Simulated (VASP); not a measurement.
The system is MgPbO2.

```
Mg Pb O
1.0
    -2.56595    2.56595    5.07982
     2.56595   -2.56595    5.07982
     2.56595    2.56595   -5.07982
Mg Pb O
2 2 4
Direct
  0.50000 0.50000 0.00000
  0.25000 0.75000 0.50000
  0.75000 0.25000 0.50000
  0.00000 0.00000 0.00000
  0.87500 0.87518 0.50018
  0.12482 0.62500 0.99982
  0.37500 0.37482 0.49982
  0.62518 0.12500 0.00018
```

```yaml
Program: VASP 6.6.1
Task: relaxation of cell and atoms
Functional: PBEsol
Potentials_or_basis: VASP PAW PBE potentials, release 64 (Mg, Pb_d, O)
Cutoff: 600 eV
k_mesh: 6 × 6 × 6
Occupations: fermi-dirac, width 0.03 eV
Spin: no spin polarisation
```

At the start: pressure 4.1 GPa; volume 16.72 Å³/atom.

Problem. How do energy, volume and symmetry change on relaxing?

Solution. Over 13 steps the energy falls by 308.1 meV/atom and the volume is 15.98 Å³/atom (-4.5 %); space group I-42d (No. 122, to 0.1 Å) before and after.

The path:
| step | energy change (eV) | largest force (eV/Å) | pressure (GPa) | volume (Å³) |
| --- | --- | --- | --- | --- |
| 1 | 0.0000 | 3.2908 | 4.14 | 133.78 |
| 2 | -1.4772 | 1.5208 | -5.18 | 142.33 |
| 3 | -1.6495 | 0.8557 | -8.01 | 146.28 |
| 4 | -2.4256 | 0.1802 | -1.30 | 130.27 |
| 5 | -2.4430 | 0.0332 | 0.24 | 127.83 |
| 6 | -2.4427 | 0.0554 | 0.01 | 128.18 |
| 7 | -2.4486 | 0.0262 | -0.11 | 128.30 |
| 8 | -2.4587 | 0.0608 | -0.46 | 128.62 |
| 9 | -2.4595 | 0.0913 | -0.59 | 128.72 |
| 10 | -2.4629 | 0.0642 | 0.16 | 127.67 |
| 11 | -2.4629 | 0.0608 | 0.25 | 127.54 |
| 12 | -2.4642 | 0.0276 | 0.15 | 127.68 |
| 13 | -2.4647 | 0.0066 | 0.06 | 127.81 |

Final structure:
```cif
data_structure
_symmetry_space_group_name_H-M 'P 1'
_symmetry_Int_Tables_number 1
_cell_length_a 6.0343
_cell_length_b 6.0343
_cell_length_c 6.0343
_cell_angle_alpha 129.421
_cell_angle_beta 129.421
_cell_angle_gamma 74.335
_cell_volume 127.81
loop_
_atom_site_label
_atom_site_type_symbol
_atom_site_fract_x
_atom_site_fract_y
_atom_site_fract_z
_atom_site_occupancy
Mg1 Mg 0.50000 0.50000 0.00000 1
Mg2 Mg 0.25000 0.75000 0.50000 1
Pb1 Pb 0.75000 0.25000 0.50000 1
Pb2 Pb 0.00000 0.00000 0.00000 1
O1 O 0.87500 0.80427 0.42927 1
O2 O 0.19573 0.62500 0.07073 1
O3 O 0.37500 0.44573 0.57073 1
O4 O 0.55427 0.12500 0.92927 1
```

Caveat: the PAW data sets were made with another functional, which shifts forces and pressure a little.

Timing: the PBEsol cell relaxation behind this (8 atoms in its input) took 57 min of wall time on one MPI rank of virtual AMD Turin. Command: `mpirun -np 1 vasp_std > vasp.out`. The host was shared with other jobs.
